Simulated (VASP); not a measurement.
# Ti (Im-3m) in VASP: notebook

Ti is run at these levels: PBE; tasks: single point.

Program: VASP 6.6.1. These are calculated values, not measurements. Logs are shortened: lines on timing, memory, paths and dates and some standing lists are left out, and cuts for length are marked.

## Step 1: The cell of the first run

It takes space group Im-3m (No. 229, cubic). Conventional cell: a = 2.671 Å, b = 2.671 Å, c = 2.671 Å, α = 90.00°, β = 90.00°, γ = 90.00°. Within 3.1 Å of Ti (site symmetry m-3m) lie 14 Ti at 2.31 to 2.67 Å.

This isn't the form of Ti at room conditions, which is hcp.

## Step 2: Single point, PBE (9.52 Å³/atom)

INCAR

```
  PREC = Accurate
  ENCUT = 500
  EDIFF = 1E-6
  ISMEAR = -1
  SIGMA = 0.1
  LREAL = F
  LASPH = T
  NELM = 120
  ALGO = Normal
  ISIF = 2
  LWAVE = F
  LCHARG = F
  GGA = PE
  NBANDS = 12
  GGA_COMPAT = F
```

KPOINTS

```
regular mesh
0
Gamma
  16 16 16
```

POSCAR

```
Ti
1.0
   -1.3353597623      1.3353597623      1.3353597623
    1.3353597623     -1.3353597623      1.3353597623
    1.3353597623      1.3353597623     -1.3353597623
Ti
1
Direct
    0.0000000000      0.0000000000      0.0000000000
```

Potentials or basis: VASP PAW PBE potentials, release 64 (Ti_sv).

On the command line:

```sh
$ cat potpaw_PBE.64/Ti_sv/POTCAR > POTCAR
$ mpirun -np 1 vasp_std > vasp.out
```

OUTCAR:

```text
PREC = Accurate
   ENCUT = 500
   EDIFF = 1E-6
   ISMEAR = -1
   LREAL = F
   LASPH = T
   NELM = 120
   ISIF = 2
   GGA = PE

 ion  position               nearest neighbor table
   1  0.000  0.000  0.000-

  LATTYP: Found a body centered cubic cell.
 ALAT       =     2.6707195246

  Lattice vectors:

 A1 = (  -1.3353597623,   1.3353597623,   1.3353597623)
 A2 = (   1.3353597623,  -1.3353597623,   1.3353597623)
 A3 = (   1.3353597623,   1.3353597623,  -1.3353597623)

Analysis of symmetry for initial positions (statically):
=====================================================================
 Subroutine PRICEL returns:
 Original cell was already a primitive cell.

 Routine SETGRP: Setting up the symmetry group for a
 body centered cubic supercell.

 Subroutine GETGRP returns: Found 48 space group operations
 (whereof 48 operations were pure point group operations)
 out of a pool of 48 trial point group operations.

The static configuration has the point symmetry O_h .

Analysis of symmetry for dynamics (positions and initial velocities):
=====================================================================
 Subroutine PRICEL returns:
 Original cell was already a primitive cell.

 Routine SETGRP: Setting up the symmetry group for a
 body centered cubic supercell.

 Subroutine GETGRP returns: Found 48 space group operations
 (whereof 48 operations were pure point group operations)
 out of a pool of 48 trial point group operations.

The dynamic configuration has the point symmetry O_h .

 Subroutine INISYM returns: Found 48 space group operations
 (whereof 48 operations are pure point group operations),
 and found     1 'primitive' translations

----------------------------------------------------------------------------------------

                                     Primitive cell

  volume of cell :       9.5248

  direct lattice vectors                    reciprocal lattice vectors
    -1.335359762  1.335359762  1.335359762     0.000000000  0.374430932  0.374430932
     1.335359762 -1.335359762  1.335359762     0.374430932  0.000000000  0.374430932
     1.335359762  1.335359762 -1.335359762     0.374430932  0.374430932  0.000000000

  length of vectors
     2.312910955  2.312910955  2.312910955     0.529525302  0.529525302  0.529525302

  position of ions in fractional coordinates (direct lattice)
     0.000000000  0.000000000  0.000000000

  ion indices of the primitive-cell ions
   primitive index   ion index
                 1           1

----------------------------------------------------------------------------------------

 KPOINTS: regular mesh

Automatic generation of k-mesh.
 Grid dimensions read from file:
 generate k-points for:   16   16   16

 Generating k-lattice:

  Cartesian coordinates                     Fractional coordinates (reciprocal lattice)
     0.000000000  0.023401933  0.023401933     0.062500000  0.000000000  0.000000000
     0.023401933  0.000000000  0.023401933     0.000000000  0.062500000  0.000000000
     0.023401933  0.023401933  0.000000000     0.000000000  0.000000000  0.062500000

  Length of vectors
     0.033095331  0.033095331  0.033095331

  Shift w.r.t. Gamma in fractional coordinates (k-lattice)
     0.000000000  0.000000000  0.000000000

 Subroutine IBZKPT returns following result:
 ===========================================

 Found    145 irreducible k-points:

 Following reciprocal coordinates:
            Coordinates               Weight
  0.000000  0.000000  0.000000      1.000000
  0.062500  0.000000  0.000000     12.000000
  0.125000  0.000000  0.000000     12.000000
  0.187500  0.000000  0.000000     12.000000
  0.250000  0.000000  0.000000     12.000000
  0.312500  0.000000  0.000000     12.000000
[... 16 lines left out ...]
  0.187500  0.187500  0.000000     24.000000
  0.250000  0.187500  0.000000     48.000000
 [... further k-points ...]
   k-points           NKPTS =    145   k-points in BZ     NKDIM =    145   number of bands    NBANDS=     12
   number of dos      NEDOS =    301   number of ions     NIONS =      1
   total plane-waves  NPLWV =   5832
   dimension x,y,z NGX =    18 NGY =   18 NGZ =   18
   dimension x,y,z NGXF=    36 NGYF=   36 NGZF=   36
   ions per type =               1
   NGX,Y,Z   is equivalent  to a cutoff of  12.94, 12.94, 12.94 a.u.
   NGXF,Y,Z  is equivalent  to a cutoff of  25.88, 25.88, 25.88 a.u.
 SYSTEM =  unknown system
   PREC   = accura    normal or accurate (medium, high low for compatibility)
   ISTART =      0    job   : 0-new  1-cont  2-samecut
   ICHARG =      2    charge: 1-file 2-atom 10-const
   ISPIN  =      1    spin polarized calculation?
   LNONCOLLINEAR =      F non collinear calculations
   LSORBIT =      F    spin-orbit coupling
   LASPH  =      T    aspherical Exc in radial PAW
   ENCUT  =  500.0 eV  36.75 Ry    6.06 a.u.   4.22  4.22  4.22*2*pi/ulx,y,z
   NELM   =    120;   NELMIN=  2; NELMDL= -5     # of ELM steps
   EDIFF  = 0.1E-05   stopping-criterion for ELM
   LREAL  =      F    real-space projection
   EDIFFG = 0.1E-04   stopping-criterion for IOM
   NSW    =      0    number of steps for IOM
   IBRION =     -1    ionic relax: 0-MD 1-quasi-New 2-CG
   NFREE  =      0    steps in history (QN), initial steepest desc. (CG)
   ISIF   =      2    stress and relaxation
   ISYM   =      2    0-nonsym 1-usesym 2-fastsym
   POTIM  = 0.5000    time-step for ionic-motion
   TEBEG  =    0.0;   TEEND  =   0.0 temperature during run
   PSTRESS=    0.0 pullay stress
   NELECT =      12.0000    total number of electrons
   NUPDOWN=      -1.0000    fix difference up-down
   EMIN   =  10.00;   EMAX   =-10.00  energy-range for DOS
   EFERMI =   0.00;   METHOD = LEGACY
   ISMEAR =    -1;   SIGMA  =   0.10  broadening in eV -4-tet -1-fermi 0-gaus
   EFERMI_NEDOS =   21; number of points for ismear=-14 and -15
   IALGO  =     38    algorithm
   IMIX   =      4    mixing-type and parameters
     AMIX     =   0.40;   BMIX     =  1.00
     AMIX_MAG =   1.60;   BMIX_MAG =  1.00
  volume/ion in A,a.u.               =       9.52        64.28
  Fermi-wavevector in a.u.,A,eV,Ry     =   1.768141  3.341303 42.536215  3.126324
  Thomas-Fermi vector in A             =   2.835387
   LORBIT       =      0    0 simple, 1 ext, 2 COOP (PROOUT), +10 PAW based schemes
   GGA     = PE    functional components
   LHFCALC =     F    Hartree Fock is set to
   AEXX    =    0.0000 exact exchange contribution
   IVDW    =     0    specifies the selected vdW correction
   LEPSILON=     F    determine dielectric tensor
   LRPA    =     F    only Hartree local field effects (RPA)
 non-spin polarized calculation
  energy-cutoff  :      500.00
  volume of cell :        9.52
 maximum number of plane-waves:       250
 NGX is ok and might be reduce to    18

 number of electron      11.9999996 magnetization

 Free energy of the ion-electron system (eV)
  ---------------------------------------------------
  ext. energy  EPLUGINS =         0.00000000
  ---------------------------------------------------
  free energy    TOTEN  =        -5.29104318 eV

  energy without entropy =       -5.26902661  energy(sigma->0) =       -5.28003490

 E-fermi :  16.0639     XC(G=0): -14.6523

 val. band max:       16.0503843909   @ k =  -0.3125  -0.4375   0.0625
 cond. band min:      16.0989892146   @ k =  -0.1875   0.2500   0.1250
 fundamental gap:      0.0486048237
 Fermi energy:        16.0638704497

 k-point     1 :       0.0000    0.0000    0.0000
  band No.  band energies     occupation
      1     -40.3478      2.00000
      2     -14.1797      2.00000
      3     -14.1797      2.00000
      4     -14.1797      2.00000
      5       9.9817      2.00000
      6      17.2007      0.00002
      7      17.2007      0.00002
      8      17.2007      0.00002
      9      20.6866      0.00000
     10      20.6866      0.00000
     11      37.9865      0.00000
     12      37.9865      0.00000

 k-point     2 :       0.0625    0.0000    0.0000
  band No.  band energies     occupation
      1     -40.3071      2.00000
      2     -14.3407      2.00000
      3     -14.2235      2.00000
      4     -14.1828      2.00000
      5      10.2385      2.00000
      6      17.0588      0.00010
      7      17.1683      0.00003
      8      17.4143      0.00000
      9      20.4933      0.00000
     10      20.6903      0.00000
     11      38.1121      0.00000
     12      38.2424      0.00000

 k-point     3 :       0.1250    0.0000    0.0000
  band No.  band energies     occupation
      1     -40.1898      2.00000
      2     -14.7889      2.00000
      3     -14.3465      2.00000
      4     -14.1918      2.00000
      5      10.9391      2.00000
      6      16.6734      0.00450
      7      17.0244      0.00013
      8      18.0379      0.00000
      9      20.1267      0.00000
     10      20.7136      0.00000
     11      38.3383      0.00000
     12      38.7282      0.00000
[... 286 lines left out ...]
 k-point    23 :       0.1875    0.1875    0.0000
  band No.  band energies     occupation
      1     -39.5107      2.00000
      2     -16.7682      2.00000
      3     -15.0812      2.00000
      4     -14.4659      2.00000
      5      13.5145      2.00000
      6      15.1100      1.99986
      7      16.1980      0.41467
      8      19.7977      0.00000
      9      21.6473      0.00000
     10      22.9269      0.00000
     11      37.0653      0.00000
     12      37.2541      0.00000

 k-point    24 :       0.2500    0.1875    0.0000
  band No.  band energies     occupation
      1     -39.3260      2.00000
      2     -17.1463      2.00000
      3     -15.3943      2.00000
      4     -14.5187      2.00000
      5      13.4302      2.00000
      6      14.8341      1.99999
      7      16.7532      0.00203
      8      20.1236      0.00000
      9      21.8646      0.00000
     10      24.6400      0.00000
     11      35.8968      0.00000
     12      36.2479      0.00000

 [... further k-points ...]

------------------------ aborting loop because EDIFF is reached ----------------------------------------

  FORCE on cell =-STRESS in cart. coord.  units (eV):
  Direction    XX          YY          ZZ          XY          YZ          ZX
  --------------------------------------------------------------------------------------
  -------------------------------------------------------------------------------------
  Total        9.0695340      9.0695340      9.0695340      0.0000000      0.0000000      0.0000000
  in kB     1525.6001024   1525.6001024   1525.6001024      0.0000000      0.0000000      0.0000000
  external PRESSURE =    1525.6001024 kB  Pullay stress =       0.0000000 kB

 VOLUME and BASIS-vectors are now :
 -----------------------------------------------------------------------------
  energy-cutoff  :      500.00
  volume of cell :        9.52
      direct lattice vectors                 reciprocal lattice vectors
    -1.335359762  1.335359762  1.335359762     0.000000000  0.374430932  0.374430932
     1.335359762 -1.335359762  1.335359762     0.374430932  0.000000000  0.374430932
     1.335359762  1.335359762 -1.335359762     0.374430932  0.374430932  0.000000000

 POSITION                                       TOTAL-FORCE (eV/Angst)
 -----------------------------------------------------------------------------------
      0.00000      0.00000      0.00000         0.000000     -0.000000      0.000000
 -----------------------------------------------------------------------------------
    total drift:                                0.000000      0.000000      0.000000

  FREE ENERGIE OF THE ION-ELECTRON SYSTEM (eV)
  ---------------------------------------------------
  free  energy   TOTEN  =        -5.2910431843 eV

  energy  without entropy=       -5.2690266071  energy(sigma->0) =       -5.28003490
```

Wall time 12 s (1 thread of Intel Xeon Platinum 8488C (Sapphire Rapids), shared host); peak memory 0.13 GiB.

What came out:

* Free energy: -5.2910 eV
* Pressure: 152.6 GPa
* Band gap on the k mesh: zero (bands 6 and 7 overlap by 2.11 eV)

Caveat: the cell stands under pressure.

## Step 3: Single point, PBE (14.72 Å³/atom)

This run uses another cell than the first one, of 14.72 Å³/atom.

INCAR

```
SYSTEM = Ti
PREC     = Accurate       ! precision mode
ENCUT    = 500            ! plane-wave cutoff, eV
EDIFF    = 1E-6           ! SCF threshold, eV
ISMEAR   = -1             ! smearing method
SIGMA    = 0.1            ! smearing width, eV
LREAL    = .False.        ! projectors in reciprocal space
LASPH    = .True.         ! aspherical terms in the spheres
NELM     = 120            ! most SCF steps
ALGO     = Normal         ! electronic algorithm
ISIF     = 2              ! what is computed and relaxed
LWAVE    = .False.        ! write WAVECAR
LCHARG   = .False.        ! write CHGCAR
GGA      = PE             ! functional
NBANDS   = 12             ! bands
GGA_COMPAT= .False.
```

KPOINTS

```
regular mesh
0
Gamma
  16 16 16
  0 0 0
```

POSCAR

```
Ti
1.0
   -1.5438924063      1.5438924063      1.5438924063
    1.5438924063     -1.5438924063      1.5438924063
    1.5438924063      1.5438924063     -1.5438924063
Ti
1
Direct
    0.0000000000      0.0000000000      0.0000000000
```

Potentials or basis: VASP PAW PBE potentials, release 64 (Ti_sv).

On the command line:

```sh
$ cat potpaw_PBE.64/Ti_sv/POTCAR > POTCAR
$ mpirun -np 1 vasp_std > vasp.out
```

It took 15 s on 1 thread of Intel Xeon Platinum 8488C (Sapphire Rapids), shared host; peak memory 0.14 GiB.

It converged, with:

* Free energy: -7.6069 eV
* Pressure: 21.7 GPa
* Band gap on the k mesh: zero (bands 6 and 7 overlap by 1.90 eV)

Levels at points of the mesh, in eV from the Fermi level:
```
           k point  band 2  band 3  band 4  band 5  band 6  band 7  band 8  band 9  band 10  band 11
(0.00, 0.00, 0.00)  -31.84  -31.84  -31.84   -6.26    1.13    1.13    1.13    3.27     3.27    18.62
(0.50, 0.00, 0.00)  -32.97  -32.18  -31.85   -2.89   -0.60    1.77    3.31    3.73     5.23    10.76
(0.50, 0.50, 0.50)  -32.59  -32.59  -32.59   -2.73   -2.73    4.78    4.78    4.78     9.87     9.87
```

Caveat: the cell stands under pressure.

## Step 4: Single point, PBE (17.32 Å³/atom)

This run uses another cell than the first one, of 17.32 Å³/atom.

INCAR

```
SYSTEM = Ti
PREC = Accurate
ENCUT = 500
EDIFF = 1E-6
ISMEAR = -1
SIGMA = 0.1
LREAL = .False.
LASPH = .True.
NELM = 120
ALGO = Normal
ISIF = 2
LWAVE = .False.
LCHARG = .False.
GGA = PE
NBANDS = 12
GGA_COMPAT = .False.
```

KPOINTS is that of step 3.

POSCAR

```
Ti
1.0
   -1.6298365613      1.6298365613      1.6298365613
    1.6298365613     -1.6298365613      1.6298365613
    1.6298365613      1.6298365613     -1.6298365613
Ti
1
Direct
    0.0000000000      0.0000000000      0.0000000000
```

On the command line:

```sh
$ cat potpaw_PBE.64/Ti_sv/POTCAR > POTCAR
$ mpirun -np 1 vasp_std > vasp.out
```

Wall time 13 s (1 thread of Intel Xeon Platinum 8488C (Sapphire Rapids), shared host); peak memory 0.15 GiB.

It converged, with:

```yaml
Free_energy: -7.7627 eV
Pressure: -0.3 GPa
Band_gap_on_the_k_mesh: zero (bands 6 and 7 overlap by 1.62 eV)
```

Levels at points of the mesh, in eV from the Fermi level:
```csv
k point,band 2,band 3,band 4,band 5,band 6,band 7,band 8,band 9,band 10,band 11
"(0.00, 0.00, 0.00)",-32.38,-32.38,-32.38,-5.96,0.99,0.99,0.99,2.75,2.75,17.43
"(0.50, 0.00, 0.00)",-33.06,-32.59,-32.38,-2.46,-0.40,1.14,2.74,3.09,4.28,8.80
"(0.50, 0.50, 0.50)",-32.84,-32.84,-32.84,-2.11,-2.11,3.93,3.93,3.93,8.40,8.40
```

## Step 5: The runs side by side

| cell | gap on the mesh (eV) | pressure (GPa) |
| --- | --- | --- |
| a = 2.313 Å, angles 109.5°, 1 atom | none | 152.6 |
| a = 2.674 Å, angles 109.5°, 1 atom | none | 21.7 |
| a = 2.823 Å, angles 109.5°, 1 atom | none | -0.3 |

Alike in all rows: task single point; level PBE; potentials or basis VASP PAW PBE potentials, release 64 (Ti_sv); no spin polarisation; k mesh 16 × 16 × 16; cutoff (eV) 500; smearing fermi-dirac 0.1 eV.

Caveats: the cell stands under pressure (at least some runs).

Total energies depend on the potentials used, so only differences within one code and one set of settings carry meaning.

The gap in the log of VASP goes by the Fermi energy; the results here count the filled bands.